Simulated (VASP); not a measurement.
Set up this calculation in VASP 6.6.1, as the native input.

```yaml
Task: single point
Functional: PBEsol
Potentials_or_basis: VASP PAW PBE potentials, release 64 (Si, Ge_d)
Cutoff: 520 eV
k_mesh: 2 × 2 × 2
Occupations: gaussian, width 0.05 eV
Spin: no spin polarisation
Dipole_correction: no
Further_INCAR_settings: LREAL = Auto; ALGO = Normal; EDIFF = 1e-06; NBANDS = 53
```

The structure of Si16Ge (a cell with a defect) lies in POSCAR:

```
Si16Ge
1.0
    0.0000000000      5.4300000000      5.4300000000
    5.4300000000      0.0000000000      5.4300000000
    5.4300000000      5.4300000000      0.0000000000
Si Ge
16 1
Direct
    0.0488532228     -0.0156931860     -0.0167410681
    0.1380701657      0.1262508287      0.1250854512
   -0.0078634438      0.0157501842      0.4959927256
    0.1382417127      0.1261724678      0.6102860958
   -0.0082563536      0.4970823204      0.0147511971
    0.1378840700      0.6113385820      0.1252356354
   -0.0079934622      0.4969479742      0.4961266114
    0.0698832413      0.6439694291      0.6429780847
    0.5093970534      0.0089184162      0.0084697974
    0.6745948435      0.1088173112      0.1081318600
    0.5094873849      0.0089562615      0.4729221915
    0.6135916206      0.1571406077      0.6147627072
    0.5092648250      0.4736331492      0.0085432781
    0.6133437385      0.6152965930      0.1562897790
    0.4408906077      0.5202036832      0.5193340700
    0.6136131676      0.6148347145      0.6149367403
    0.6648444751      0.7790739411      0.7776789134
```

These files were run (other wordings do the same):

INCAR

```
  PREC = Accurate
  ENCUT = 520
  EDIFF = 1E-6
  ISMEAR = 0
  SIGMA = 0.05
  LREAL = Auto
  LASPH = True
  NELM = 100
  ALGO = Normal
  ISIF = 2
  LWAVE = False
  LCHARG = False
  GGA = PS
  NBANDS = 53
```

KPOINTS

```
Automatic mesh
0
Gamma
  2 2 2
```

Potentials or basis: VASP PAW PBE potentials, release 64 (Si, Ge_d).

Run with:

```sh
$ cat potpaw_PBE.64/Si/POTCAR potpaw_PBE.64/Ge_d/POTCAR > POTCAR
$ mpirun -np 1 vasp_std > vasp.out
```

It gave:

```json
{"Pressure": "3.9 GPa", "Largest force": "0.466 eV/Å", "Band gap on the k mesh": "zero (bands 39 and 40 overlap by 0.17 eV)"}
```

Caveat: the k points lie up to 0.50 Å⁻¹ apart; the PAW data sets were made with another functional, which shifts forces and pressure a little.

It took 3.4 min on 1 thread of Intel(R) Xeon(R) Processor (Emerald Rapids), on a shared host, peak memory 0.5 GiB.
